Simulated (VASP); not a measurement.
# Li (I4/mmm) in VASP: relaxation of cell and atoms with PBEsol

Aim: the relaxation of cell and atoms of Li with PBEsol.

All numbers are computed with VASP 6.6.1; they aren't measurements. Logs are shortened: lines on timing, memory, paths and dates and some standing lists are left out, and cuts for length are marked.

## Step 1: The cell of the first run

It takes space group I4/mmm (No. 139, tetragonal). Conventional cell: a = 3.510 Å, b = 3.510 Å, c = 3.256 Å, α = 90.00°, β = 90.00°, γ = 90.00°. Within 3.9 Å of Li (site symmetry 4/mmm) lie 14 Li at 2.97 to 3.51 Å.

## Step 2: Relaxation of cell and atoms, PBEsol

Input file INCAR:

```
  PREC = Accurate
  ENCUT = 600
  EDIFF = 1E-7
  ISMEAR = 0
  SIGMA = 0.1
  LREAL = F
  LASPH = T
  NELM = 60
  ALGO = Normal
  ISIF = 3
  LWAVE = F
  LCHARG = F
  GGA = PS
  IBRION = 2
  NSW = 80
  EDIFFG = -0.01
```

Input file KPOINTS:

```
Automatic mesh
0
Gamma
  18 18 18
```

Input file POSCAR:

```
Li
1.0
   -1.7550873431      1.7550873431      1.6278843565
    1.7550873431     -1.7550873431      1.6278843565
    1.7550873431      1.7550873431     -1.6278843565
Li
1
Direct
    0.0000000000      0.0000000000      0.0000000000
```

Potentials or basis: VASP PAW PBE potentials, release 64 (Li_sv).

The run is started by

```console
> cat potpaw_PBE.64/Li_sv/POTCAR > POTCAR
> mpirun -np 1 vasp_std > vasp.out
```

OUTCAR:

```text
PREC = Accurate
   ENCUT = 600
   EDIFF = 1E-7
   ISMEAR = 0
   LREAL = F
   LASPH = T
   NELM = 60
   ISIF = 3
   GGA = PS
   IBRION = 2
   NSW = 80
   EDIFFG = -0.01

 ion  position               nearest neighbor table
   1  0.000  0.000  0.000-

  LATTYP: Found a body centered tetragonal cell.
 ALAT       =     3.5101746862
 C/A-ratio  =     0.9275232728

  Lattice vectors:

 A1 = (  -1.7550873431,   1.7550873431,   1.6278843565)
 A2 = (   1.7550873431,  -1.7550873431,   1.6278843565)
 A3 = (   1.7550873431,   1.7550873431,  -1.6278843565)

Analysis of symmetry for initial positions (statically):
=====================================================================
 Subroutine PRICEL returns:
 Original cell was already a primitive cell.

 Routine SETGRP: Setting up the symmetry group for a
 body centered tetragonal supercell.

 Subroutine GETGRP returns: Found 16 space group operations
 (whereof 16 operations were pure point group operations)
 out of a pool of 16 trial point group operations.

The static configuration has the point symmetry D_4h.

Analysis of symmetry for dynamics (positions and initial velocities):
=====================================================================
 Subroutine PRICEL returns:
 Original cell was already a primitive cell.

 Routine SETGRP: Setting up the symmetry group for a
 body centered tetragonal supercell.

 Subroutine GETGRP returns: Found 16 space group operations
 (whereof 16 operations were pure point group operations)
 out of a pool of 16 trial point group operations.

The dynamic configuration has the point symmetry D_4h.

 Subroutine INISYM returns: Found 16 space group operations
 (whereof 16 operations are pure point group operations),
 and found     1 'primitive' translations

----------------------------------------------------------------------------------------

                                     Primitive cell

  volume of cell :      20.0577

  direct lattice vectors                    reciprocal lattice vectors
    -1.755087343  1.755087343  1.627884357     0.000000000  0.284886107  0.307147125
     1.755087343 -1.755087343  1.627884357     0.284886107  0.000000000  0.307147125
     1.755087343  1.755087343 -1.627884357     0.284886107  0.284886107  0.000000000

  length of vectors
[... 84 lines left out ...]
   IBRION =      2    ionic relax: 0-MD 1-quasi-New 2-CG
   NFREE  =      1    steps in history (QN), initial steepest desc. (CG)
   ISIF   =      3    stress and relaxation
   ISYM   =      2    0-nonsym 1-usesym 2-fastsym
   POTIM  = 0.5000    time-step for ionic-motion
   TEBEG  =    0.0;   TEEND  =   0.0 temperature during run
   PSTRESS=    0.0 pullay stress
   NELECT =       3.0000    total number of electrons
   NUPDOWN=      -1.0000    fix difference up-down
   EMIN   =  10.00;   EMAX   =-10.00  energy-range for DOS
   EFERMI =   0.00;   METHOD = LEGACY
   ISMEAR =     0;   SIGMA  =   0.10  broadening in eV -4-tet -1-fermi 0-gaus
   EFERMI_NEDOS =   21; number of points for ismear=-14 and -15
   IALGO  =     38    algorithm
   IMIX   =      4    mixing-type and parameters
     AMIX     =   0.40;   BMIX     =  1.00
     AMIX_MAG =   1.60;   BMIX_MAG =  1.00
  volume/ion in A,a.u.               =      20.06       135.36
  Fermi-wavevector in a.u.,A,eV,Ry     =   0.869004  1.642179 10.274674  0.755167
  Thomas-Fermi vector in A             =   1.987763
   LORBIT       =      0    0 simple, 1 ext, 2 COOP (PROOUT), +10 PAW based schemes
   GGA     = PS    functional components
   LHFCALC =     F    Hartree Fock is set to
   AEXX    =    0.0000 exact exchange contribution
   IVDW    =     0    specifies the selected vdW correction
   LEPSILON=     F    determine dielectric tensor
   LRPA    =     F    only Hartree local field effects (RPA)
 conjugate gradient relaxation of ions
 non-spin polarized calculation
 Gauss-broadening in eV      SIGMA  =   0.10
  energy-cutoff  :      600.00
  volume of cell :       20.06
 maximum number of plane-waves:       686
   NGX = 11   NGY = 11   NGZ = 11

--------------------------------------- Ionic step        1  -------------------------------------------

 number of electron       3.0000003 magnetization

 Free energy of the ion-electron system (eV)
  ---------------------------------------------------
  ext. energy  EPLUGINS =         0.00000000
  ---------------------------------------------------
  free energy    TOTEN  =        -1.96697907 eV

  energy without entropy =       -1.96466329  energy(sigma->0) =       -1.96582118

------------------------ aborting loop because EDIFF is reached ----------------------------------------

  FORCE on cell =-STRESS in cart. coord.  units (eV):
  Direction    XX          YY          ZZ          XY          YZ          ZX
  --------------------------------------------------------------------------------------
  -------------------------------------------------------------------------------------
  Total       -0.0133644     -0.0133644      0.0231962      0.0000000     -0.0000000      0.0000000
  in kB       -1.0675297     -1.0675297      1.8528802      0.0000000     -0.0000000      0.0000000
  external PRESSURE =      -0.0940598 kB  Pullay stress =       0.0000000 kB
[... 197 lines left out ...]
--------------------------------------- Ionic step        7  -------------------------------------------

 number of electron       3.0000002 magnetization

 Free energy of the ion-electron system (eV)
  ---------------------------------------------------
  ext. energy  EPLUGINS =         0.00000000
  ---------------------------------------------------
  free energy    TOTEN  =        -1.96779533 eV

  energy without entropy =       -1.96528201  energy(sigma->0) =       -1.96653867

 E-fermi :   0.6555     XC(G=0):  -7.0380

 val. band max:        0.6495488222   @ k =   0.3333   0.1667   0.0000
 cond. band min:       0.6669283831   @ k =  -0.4444   0.4444   0.0556
 fundamental gap:      0.0173795608
 Fermi energy:         0.6554595113

 k-point     1 :       0.0000    0.0000    0.0000
  band No.  band energies     occupation
      1     -45.2462      2.00000
      2      -2.9175      2.00000
      3      15.3099      0.00000
      4      15.3858      0.00000
      5      15.3858      0.00000
[... 177 lines left out ...]
 k-point    24 :      -0.2222    0.0556    0.0000
  band No.  band energies     occupation
      1     -45.2390      2.00000
      2      -2.1568      2.00000
      3      11.1115      0.00000
      4      12.9734      0.00000
      5      13.8856      0.00000

 [... further k-points ...]
[... 5 lines left out ...]
  --------------------------------------------------------------------------------------
  -------------------------------------------------------------------------------------
  Total       -0.0054159     -0.0054159     -0.0027862      0.0000000     -0.0000000      0.0000000
  in kB       -0.4315630     -0.4315630     -0.2220180      0.0000000     -0.0000000      0.0000000
  external PRESSURE =      -0.3617147 kB  Pullay stress =       0.0000000 kB
[... 16 lines left out ...]
  FREE ENERGIE OF THE ION-ELECTRON SYSTEM (eV)
  ---------------------------------------------------
  free  energy   TOTEN  =        -1.9677953270 eV

  energy  without entropy=       -1.9652820077  energy(sigma->0) =       -1.96653867

 reached required accuracy - stopping structural energy minimisation
```

OSZICAR:

```text
N       E                     dE             d eps       ncg     rms          rms(c)
DAV:   1     0.621765168049E+00    0.62177E+00   -0.77547E+02  4845   0.459E+02
DAV:   2    -0.181094427883E+01   -0.24327E+01   -0.22761E+01  6725   0.594E+01
DAV:   3    -0.196557275669E+01   -0.15463E+00   -0.15241E+00  6165   0.102E+01
[... 47 lines left out ...]
DAV:   3    -0.196783179013E+01    0.11724E-03   -0.62271E-04  8620   0.202E-01    0.855E-02
DAV:   4    -0.196779782277E+01    0.33967E-04   -0.71421E-05  7750   0.863E-02    0.143E-02
DAV:   5    -0.196779593124E+01    0.18915E-05   -0.88876E-06  7200   0.283E-02    0.338E-03
DAV:   6    -0.196779534108E+01    0.59015E-06   -0.44527E-07  4835   0.705E-03    0.474E-04
DAV:   7    -0.196779532700E+01    0.14081E-07   -0.54579E-08  2615   0.317E-03
   7 F= -.19677953E+01 E0= -.19665387E+01  d E =-.948646E-04
```

CONTCAR:

```text
Li
   1.00000000000000
    -1.7045797252080039    1.7045797252080039    1.7299785354194563
     1.7045797252080039   -1.7045797252080039    1.7299785354194563
     1.7045797252080039    1.7045797252080039   -1.7299785354194563
  Li
     1
Direct
     0.0000000000000000    1.0000000000000000    0.0000000000000000

  0.00000000E+00  0.00000000E+00  0.00000000E+00
```

Run time: 45 s. Hardware: 1 thread of Intel Xeon 6975P-C (Granite Rapids), shared host; peak memory 0.16 GiB.

Results:

- Free energy: -1.9678 eV
- Relaxed volume: 20.11 Å³/atom
- Relaxed cell: a = 2.967 Å, b = 2.967 Å, c = 2.967 Å, α = 109.87°, β = 109.87°, γ = 108.67°
- Space group after relaxing (to 0.05 Å): I4/mmm (No. 139)
- Energy gained by relaxing: 0.8 meV/atom
- Ionic steps: 7
- Pressure after relaxing: 0.0 GPa

Step by step:
| step | energy change (eV) | largest force (eV/Å) | pressure (GPa) | volume (Å³) |
| --- | --- | --- | --- | --- |
| 1 | 0.0000 | 0.0000 | -0.01 | 20.06 |
| 2 | 0.0000 | 0.0000 | -0.01 | 20.05 |
| 3 | -0.0002 | 0.0000 | 0.00 | 20.04 |
| 4 | -0.0004 | 0.0000 | 0.02 | 20.02 |
| 5 | -0.0006 | 0.0000 | 0.05 | 19.97 |
| 6 | -0.0007 | 0.0000 | 0.13 | 19.86 |
| 7 | -0.0008 | 0.0000 | -0.04 | 20.11 |

Final structure:
```
Li
1.0
    -1.70458    1.70458    1.72998
     1.70458   -1.70458    1.72998
     1.70458    1.70458   -1.72998
Li
1
Direct
  0.00000 0.00000 0.00000
```

Caveat: the cutoff is under 1.25 times the usual one of these potentials, so pressure, stress and relaxed cells hold a basis-set (Pulay) error; the PAW data sets were made with another functional, which shifts forces and pressure a little.
